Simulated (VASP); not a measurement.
# CrO2 in VASP: notebook

The runs below take CrO2 through single point, with PBE, r2SCAN.

Everything below comes from runs of VASP 6.6.1. Logs are shortened: lines on timing, memory, paths and dates and some standing lists are left out, and cuts for length are marked.

## (1) The cell of the first run

The cell holds a slab with vacuum, 3 atoms: a = 2.599 Å, b = 2.599 Å, c = 28.815 Å, α = 90.00°, β = 90.00°, γ = 120.00°.

## (2) Single point, PBE

The input, INCAR:

```
PREC     = Accurate       # precision mode
ENCUT    = 520            # plane-wave cutoff, eV
EDIFF    = 1E-7           # SCF threshold, eV
ISMEAR   = 0              # smearing method
SIGMA    = 0.01           # smearing width, eV
LREAL    = False          # projectors in reciprocal space
LASPH    = True           # aspherical terms in the spheres
NELM     = 80             # most SCF steps
ALGO     = Normal         # electronic algorithm
ISIF     = 2              # what is computed and relaxed
LWAVE    = False          # write WAVECAR
LCHARG   = True           # write CHGCAR
LDIPOL   = True         
IDIPOL   = 3            
DIPOL    = 0.5 0.5 0.312
GGA      = PE             # functional
LELF     = True           # ELF
LVHAR    = True         
LVACPOTAV= True         
NBANDS   = 19             # bands
```

The input, KPOINTS:

```
regular mesh
0
Gamma
  9 9 1
```

The input, POSCAR:

```
CrO2
1.0
    2.5992218032      0.0000000000      0.0000000000
   -1.2996109016      2.2509921116      0.0000000000
    0.0000000000      0.0000000000     28.8147732808
Cr O
1 2
Direct
    0.3333333333      0.6666666667      0.3123397818
    0.6666666667      0.3333333333      0.3520775642
    0.6666666667      0.3333333333      0.2726019994
```

Potentials or basis: VASP PAW PBE potentials, release 64 (Cr_pv, O).

Launch:

```console
> cat potpaw_PBE.64/Cr_pv/POTCAR potpaw_PBE.64/O/POTCAR > POTCAR
> mpirun -np 1 vasp_std > vasp.out
```

OUTCAR:

```text
PREC = Accurate
   ENCUT = 520
   EDIFF = 1E-7
   ISMEAR = 0
   LREAL = False
   LASPH = True
   NELM = 80
   ISIF = 2
   GGA = PE

 ion  position               nearest neighbor table
   1  0.333  0.667  0.312-   3 1.89   2 1.89   3 1.89   2 1.89   3 1.89   2 1.89
   2  0.667  0.333  0.352-   1 1.89   1 1.89   1 1.89
   3  0.667  0.333  0.273-   1 1.89   1 1.89   1 1.89

  LATTYP: Found a hexagonal cell.
 ALAT       =     2.5992218032
 C/A-ratio  =    11.0859231964

  Lattice vectors:

 A1 = (   2.5992218032,   0.0000000000,   0.0000000000)
 A2 = (  -1.2996109016,   2.2509921116,   0.0000000000)
 A3 = (   0.0000000000,   0.0000000000,  28.8147732808)

Analysis of symmetry for initial positions (statically):
=====================================================================
 Subroutine PRICEL returns:
 Original cell was already a primitive cell.

 Routine SETGRP: Setting up the symmetry group for a
 hexagonal supercell.

 Subroutine GETGRP returns: Found 12 space group operations
 (whereof  6 operations were pure point group operations)
 out of a pool of 24 trial point group operations.

The static configuration has the point symmetry C_3v.
 The point group associated with its full space group is D_3h.

Analysis of symmetry for dynamics (positions and initial velocities):
=====================================================================
 Subroutine PRICEL returns:
 Original cell was already a primitive cell.

 Routine SETGRP: Setting up the symmetry group for a
 hexagonal supercell.

 Subroutine GETGRP returns: Found 12 space group operations
 (whereof  6 operations were pure point group operations)
 out of a pool of 24 trial point group operations.

The dynamic configuration has the point symmetry C_3v.
 The point group associated with its full space group is D_3h.

 Subroutine INISYM returns: Found 12 space group operations
 (whereof  6 operations are pure point group operations),
 and found     1 'primitive' translations

----------------------------------------------------------------------------------------

                                     Primitive cell

  volume of cell :     168.5903

  direct lattice vectors                    reciprocal lattice vectors
     2.599221803  0.000000000  0.000000000     0.384730537  0.222124279  0.000000000
    -1.299610902  2.250992112  0.000000000     0.000000000  0.444248558  0.000000000
     0.000000000  0.000000000 28.814773281     0.000000000  0.000000000  0.034704420

  length of vectors
     2.599221803  2.599221803 28.814773281     0.444248558  0.444248558  0.034704420

  position of ions in fractional coordinates (direct lattice)
     0.333333333  0.666666667  0.312339782
     0.666666667  0.333333333  0.352077564
     0.666666667  0.333333333  0.272601999

  ion indices of the primitive-cell ions
   primitive index   ion index
                 1           1
                 2           2
                 3           3

----------------------------------------------------------------------------------------

 KPOINTS: regular mesh

Automatic generation of k-mesh.
 Grid dimensions read from file:
 generate k-points for:    9    9    1

 Generating k-lattice:

  Cartesian coordinates                     Fractional coordinates (reciprocal lattice)
     0.042747837  0.024680475  0.000000000     0.111111111  0.000000000  0.000000000
     0.000000000  0.049360951  0.000000000     0.000000000  0.111111111  0.000000000
     0.000000000  0.000000000  0.034704420     0.000000000  0.000000000  1.000000000

  Length of vectors
     0.049360951  0.049360951  0.034704420

  Shift w.r.t. Gamma in fractional coordinates (k-lattice)
     0.000000000  0.000000000  0.000000000

 Subroutine IBZKPT returns following result:
 ===========================================

 Found     12 irreducible k-points:

 Following reciprocal coordinates:
            Coordinates               Weight
  0.000000  0.000000  0.000000      1.000000
  0.111111  0.000000  0.000000      6.000000
  0.222222  0.000000  0.000000      6.000000
  0.333333  0.000000  0.000000      6.000000
  0.444444  0.000000  0.000000      6.000000
  0.111111  0.111111  0.000000      6.000000
  0.222222  0.111111  0.000000     12.000000
  0.333333  0.111111  0.000000     12.000000
  0.444444  0.111111  0.000000      6.000000
  0.222222  0.222222  0.000000      6.000000
  0.333333  0.222222  0.000000     12.000000
  0.333333  0.333333  0.000000      2.000000
   k-points           NKPTS =     12   k-points in BZ     NKDIM =     12   number of bands    NBANDS=     19
   number of dos      NEDOS =    301   number of ions     NIONS =      3
   total plane-waves  NPLWV =  86400
   dimension x,y,z NGX =    20 NGY =   20 NGZ =  216
   dimension x,y,z NGXF=    40 NGYF=   40 NGZF=  432
   ions per type =               1   2
   NGX,Y,Z   is equivalent  to a cutoff of  12.79, 12.79, 12.46 a.u.
   NGXF,Y,Z  is equivalent  to a cutoff of  25.58, 25.58, 24.92 a.u.
 SYSTEM =  unknown system
   PREC   = accura    normal or accurate (medium, high low for compatibility)
   ISTART =      0    job   : 0-new  1-cont  2-samecut
   ICHARG =      2    charge: 1-file 2-atom 10-const
   ISPIN  =      1    spin polarized calculation?
   LNONCOLLINEAR =      F non collinear calculations
   LSORBIT =      F    spin-orbit coupling
   LASPH  =      T    aspherical Exc in radial PAW
   ENCUT  =  520.0 eV  38.22 Ry    6.18 a.u.   4.83  4.83 53.58*2*pi/ulx,y,z
   NELM   =     80;   NELMIN=  2; NELMDL= -5     # of ELM steps
   EDIFF  = 0.1E-06   stopping-criterion for ELM
   LREAL  =      F    real-space projection
   EDIFFG = 0.1E-05   stopping-criterion for IOM
   NSW    =      0    number of steps for IOM
   IBRION =     -1    ionic relax: 0-MD 1-quasi-New 2-CG
   NFREE  =      0    steps in history (QN), initial steepest desc. (CG)
   ISIF   =      2    stress and relaxation
   ISYM   =      2    0-nonsym 1-usesym 2-fastsym
   POTIM  = 0.5000    time-step for ionic-motion
   TEBEG  =    0.0;   TEEND  =   0.0 temperature during run
   PSTRESS=    0.0 pullay stress
   NELECT =      24.0000    total number of electrons
   NUPDOWN=      -1.0000    fix difference up-down
   EMIN   =  10.00;   EMAX   =-10.00  energy-range for DOS
   EFERMI =   0.00;   METHOD = LEGACY
   ISMEAR =     0;   SIGMA  =   0.01  broadening in eV -4-tet -1-fermi 0-gaus
   EFERMI_NEDOS =   21; number of points for ismear=-14 and -15
   IALGO  =     38    algorithm
   IMIX   =      4    mixing-type and parameters
     AMIX     =   0.40;   BMIX     =  1.00
     AMIX_MAG =   1.60;   BMIX_MAG =  1.00
  volume/ion in A,a.u.               =      56.20       379.23
  Fermi-wavevector in a.u.,A,eV,Ry     =   0.854806  1.615350  9.941694  0.730694
  Thomas-Fermi vector in A             =   1.971459
   LORBIT       =      0    0 simple, 1 ext, 2 COOP (PROOUT), +10 PAW based schemes
   GGA     = PE    functional components
   LHFCALC =     F    Hartree Fock is set to
   AEXX    =    0.0000 exact exchange contribution
   IVDW    =     0    specifies the selected vdW correction
   LEPSILON=     F    determine dielectric tensor
   LRPA    =     F    only Hartree local field effects (RPA)
 non-spin polarized calculation
 Gauss-broadening in eV      SIGMA  =   0.01
  energy-cutoff  :      520.00
  volume of cell :      168.59
 maximum number of plane-waves:      4578
 NGX is ok and might be reduce to    20
   NGX =  9   NGY =  9   NGZ =107

 dipolmoment           0.000000      0.000000     -0.000008 electrons x Angstroem

 number of electron      24.0000007 magnetization

 dipolmoment           0.000000      0.000000      0.000000 electrons x Angstroem

 Free energy of the ion-electron system (eV)
  ---------------------------------------------------
  ext. energy  EPLUGINS =         0.00000000
  ---------------------------------------------------
  free energy    TOTEN  =       -24.61799745 eV

  energy without entropy =      -24.61799745  energy(sigma->0) =      -24.61799745

 E-fermi :  -4.9790     XC(G=0):  -2.2995

 val. band max:       -5.0564494633   @ k =   0.0000   0.0000   0.0000
 cond. band min:      -4.6612262244   @ k =   0.3333   0.3333   0.0000
 fundamental gap:      0.3952232388
 Fermi energy:        -4.9789703094

 k-point     1 :       0.0000    0.0000    0.0000
  band No.  band energies     occupation
      1     -49.4477      2.00000
      2     -49.2095      2.00000
      3     -49.2095      2.00000
      4     -25.7653      2.00000
      5     -23.8889      2.00000
      6     -12.2106      2.00000
[... 11 lines left out ...]
     18       1.3801      0.00000
     19       1.8891      0.00000

 k-point     2 :       0.1111    0.0000    0.0000
  band No.  band energies     occupation
      1     -49.4310      2.00000
      2     -49.2888      2.00000
      3     -49.2263      2.00000
      4     -25.5807      2.00000
      5     -23.8493      2.00000
      6     -12.0092      2.00000
[... 11 lines left out ...]
     18       1.8860      0.00000
     19       2.2470      0.00000

 k-point     3 :       0.2222    0.0000    0.0000
  band No.  band energies     occupation
      1     -49.4861      2.00000
      2     -49.3888      2.00000
      3     -49.2686      2.00000
      4     -25.1039      2.00000
      5     -23.7447      2.00000
      6     -11.7713      2.00000
[... 11 lines left out ...]
     18       3.0701      0.00000
     19       3.3002      0.00000

 k-point     4 :       0.3333    0.0000    0.0000
  band No.  band energies     occupation
      1     -49.7051      2.00000
      2     -49.3405      2.00000
      3     -49.3164      2.00000
      4     -24.5419      2.00000
      5     -23.6169      2.00000
      6     -12.1291      2.00000
[... 143 lines left out ...]
     18       5.8687      0.00000
     19       6.0395      0.00000

 k-point    11 :       0.3333    0.2222    0.0000
  band No.  band energies     occupation
      1     -49.7667      2.00000
      2     -49.5066      2.00000
      3     -49.2950      2.00000
      4     -24.0038      2.00000
      5     -23.4626      2.00000
      6     -11.9539      2.00000
[... 11 lines left out ...]
     18       6.5742      0.00000
     19       8.2426      0.00000

 k-point    12 :       0.3333    0.3333    0.0000
  band No.  band energies     occupation
      1     -49.7066      2.00000
      2     -49.6140      2.00000
      3     -49.2866      2.00000
      4     -23.9058      2.00000
      5     -23.4268      2.00000
      6     -12.2446      2.00000
[... 11 lines left out ...]
     18       6.6811      0.00000
     19      10.2501      0.00000

------------------------ aborting loop because EDIFF is reached ----------------------------------------

 vacuum level on the upper side and lower side of the slab       (xc-potential included)        -0.103        -0.102

  FORCE on cell =-STRESS in cart. coord.  units (eV):
  Direction    XX          YY          ZZ          XY          YZ          ZX
  --------------------------------------------------------------------------------------
  -------------------------------------------------------------------------------------
  Total        1.4119385      1.4119385      1.4146552     -0.0000000      0.0000000     -0.0000000
  in kB       13.4181874     13.4181874     13.4440048     -0.0000000      0.0000000     -0.0000000
  external PRESSURE =      13.4267932 kB  Pullay stress =       0.0000000 kB

 VOLUME and BASIS-vectors are now :
 -----------------------------------------------------------------------------
  energy-cutoff  :      520.00
  volume of cell :      168.59
      direct lattice vectors                 reciprocal lattice vectors
     2.599221803  0.000000000  0.000000000     0.384730537  0.222124279  0.000000000
    -1.299610902  2.250992112  0.000000000     0.000000000  0.444248558  0.000000000
     0.000000000  0.000000000 28.814773281     0.000000000  0.000000000  0.034704420

 POSITION                                       TOTAL-FORCE (eV/Angst)
 -----------------------------------------------------------------------------------
     -0.00000      1.50066      9.00000        -0.000000     -0.000000     -0.000000
      1.29961      0.75033     10.14504         0.000000      0.000000      0.643625
      1.29961      0.75033      7.85496         0.000000      0.000000     -0.643625
 -----------------------------------------------------------------------------------
    total drift:                               -0.000001      0.000000     -0.000176

  FREE ENERGIE OF THE ION-ELECTRON SYSTEM (eV)
  ---------------------------------------------------
  free  energy   TOTEN  =       -24.6179974537 eV

  energy  without entropy=      -24.6179974537  energy(sigma->0) =      -24.61799745

 vacuum level on the upper side and lower side of the slab         2.154         2.154
```

Run time: 89 s. Hardware: 1 thread of Intel Xeon Platinum 8259CL at 2.50GHz (Skylake/Cascade Lake), shared host; peak memory 0.28 GiB.

Results:

* Free energy: -24.6180 eV
* Largest force: 0.644 eV/Å
* Band gap on the k mesh: 0.40 eV (least direct gap 1.65 eV)
* Ionisation potential of the upper face: 7.21 eV

Forces on the atoms (eV/Å):
```
Cr   0.000  0.000  0.000
O    0.000  0.000  0.644
O    0.000  0.000 -0.644
```

Spin polarisation is off, so any magnetic state and its effect on volume and gap are missing.

## (3) Single point, r2SCAN

POSCAR is that of step 2.

The input, INCAR.step1:

```
  ALGO = Normal
  DIPOL = 0.5 0.5 0.312
  EDIFF = 1E-4
  ENCUT = 520
  GGA = PE
  IDIPOL = 3
  ISMEAR = 0
  LASPH = True
  LCHARG = False
  LDIPOL = True
  LREAL = False
  LWAVE = True
  NBANDS = 19
  NELM = 80
  PREC = Accurate
  SIGMA = 0.01
```

The input, INCAR.step2:

```
  ALGO = Normal
  DIPOL = 0.5 0.5 0.312
  EDIFF = 1E-6
  ENCUT = 520
  IDIPOL = 3
  ISIF = 2
  ISMEAR = 0
  ISTART = 1
  LASPH = True
  LCHARG = False
  LDIPOL = True
  LMIXTAU = True
  LREAL = False
  LWAVE = False
  METAGGA = R2SCAN
  NBANDS = 19
  NELM = 80
  PREC = Accurate
  SIGMA = 0.01
```

The input, KPOINTS:

```
k-points
0
Gamma
  9 9 1
```

Potentials or basis: VASP PAW PBE potentials, release 64 (Cr_pv, O).

Launch:

```console
> cat potpaw_PBE.64/Cr_pv/POTCAR potpaw_PBE.64/O/POTCAR > POTCAR
> cp INCAR.step1 INCAR
> mpirun -np 1 vasp_std > vasp.out
> cp INCAR.step2 INCAR
> mpirun -np 1 vasp_std > vasp.out
```

OUTCAR:

```text
EDIFF = 1E-6
   ENCUT = 520
   ISIF = 2
   ISMEAR = 0
   ISTART = 1
   LASPH = True
   LREAL = False
   METAGGA = R2SCAN
   NELM = 80
   PREC = Accurate

 ion  position               nearest neighbor table
   1  0.333  0.667  0.312-   3 1.89   2 1.89   3 1.89   2 1.89   3 1.89   2 1.89
   2  0.667  0.333  0.352-   1 1.89   1 1.89   1 1.89
   3  0.667  0.333  0.273-   1 1.89   1 1.89   1 1.89

  LATTYP: Found a hexagonal cell.
 ALAT       =     2.5992218032
 C/A-ratio  =    11.0859231964

[... 452 lines left out ...]
  Direction    XX          YY          ZZ          XY          YZ          ZX
  --------------------------------------------------------------------------------------
  -------------------------------------------------------------------------------------
  Total        0.4473428      0.4473428      0.3445679      0.0000000      0.0000000      0.0000000
  in kB        4.2512685      4.2512685      3.2745594      0.0000000      0.0000000      0.0000000
  external PRESSURE =       3.9256988 kB  Pullay stress =       0.0000000 kB

 VOLUME and BASIS-vectors are now :
 -----------------------------------------------------------------------------
  energy-cutoff  :      520.00
  volume of cell :      168.59
      direct lattice vectors                 reciprocal lattice vectors
     2.599221803  0.000000000  0.000000000     0.384730537  0.222124279  0.000000000
    -1.299610902  2.250992112  0.000000000     0.000000000  0.444248558  0.000000000
     0.000000000  0.000000000 28.814773281     0.000000000  0.000000000  0.034704420

 POSITION                                       TOTAL-FORCE (eV/Angst)
 -----------------------------------------------------------------------------------
     -0.00000      1.50066      9.00000         0.000000     -0.000000     -0.000000
      1.29961      0.75033     10.14504         0.000000      0.000000      0.169894
      1.29961      0.75033      7.85496        -0.000000      0.000000     -0.169894
 -----------------------------------------------------------------------------------
    total drift:                               -0.000005      0.000003     -0.000276

  FREE ENERGIE OF THE ION-ELECTRON SYSTEM (eV)
  ---------------------------------------------------
  free  energy   TOTEN  =       -32.2814190354 eV

  energy  without entropy=      -32.2814190354  energy(sigma->0) =      -32.28141904

 vacuum level on the upper side and lower side of the slab         2.158         2.158
```

OSZICAR.step1:

```text
N       E                     dE             d eps       ncg     rms          rms(c)
DAV:   1     0.216814090161E+03    0.21681E+03   -0.12859E+04   560   0.103E+03
DAV:   2    -0.960783410351E+01   -0.22642E+03   -0.21958E+03   623   0.283E+02
DAV:   3    -0.319530889961E+02   -0.22345E+02   -0.22251E+02   495   0.983E+01
DAV:   4    -0.323336775866E+02   -0.38059E+00   -0.38027E+00   588   0.140E+01
DAV:   5    -0.323408234298E+02   -0.71458E-02   -0.71453E-02   616   0.174E+00    0.316E+01
DAV:   6    -0.348975551634E+02   -0.25567E+01   -0.16628E+02   607   0.973E+01    0.388E+01
DAV:   7    -0.272055521671E+02    0.76920E+01   -0.17171E+02   541   0.113E+02    0.146E+01
DAV:   8    -0.248139525211E+02    0.23916E+01   -0.93273E+00   526   0.278E+01    0.540E+00
DAV:   9    -0.246901568802E+02    0.12380E+00   -0.84601E-01   512   0.623E+00    0.282E+00
DAV:  10    -0.246605411282E+02    0.29616E-01   -0.11526E+00   504   0.987E+00    0.199E+00
DAV:  11    -0.246216864567E+02    0.38855E-01   -0.14407E-01   509   0.344E+00    0.117E+00
DAV:  12    -0.246208870194E+02    0.79944E-03   -0.39900E-03   507   0.548E-01    0.537E-01
DAV:  13    -0.246201137055E+02    0.77331E-03   -0.67257E-02   550   0.238E+00    0.464E-01
DAV:  14    -0.246178773485E+02    0.22364E-02   -0.77647E-03   495   0.841E-01    0.163E-01
DAV:  15    -0.246176883242E+02    0.18902E-03   -0.14472E-03   575   0.299E-01    0.262E-02
DAV:  16    -0.246177549938E+02   -0.66670E-04   -0.69300E-05   276   0.737E-02
   1 F= -.24617755E+02 E0= -.24617755E+02  d E =-.117601E-18
```

Run time: 4.3 min. Hardware: 1 thread of Intel Xeon Platinum 8259CL at 2.50GHz (Skylake/Cascade Lake), shared host; peak memory 0.32 GiB.

Results:

* Free energy: -32.2814 eV
* Largest force: 0.170 eV/Å
* Band gap on the k mesh: 0.43 eV (least direct gap 1.65 eV)

Forces on the atoms (eV/Å):
```
Cr   0.000  0.000  0.000
O    0.000  0.000  0.170
O    0.000  0.000 -0.170
```

Levels at points of the mesh, in eV from the valence-band top:
| k point | band 10 | band 11 | band 12 | band 13 | band 14 | band 15 |
| --- | --- | --- | --- | --- | --- | --- |
| (0.00, 0.00, 0.00) | -3.44 | -2.76 | 0.00 | 1.88 | 1.88 | 1.97 |

Caveat: the PAW data sets were made with another functional, which shifts forces and pressure a little. Spin polarisation is off, so any magnetic state and its effect on volume and gap are missing.

(Continued in part 2 of 2.)
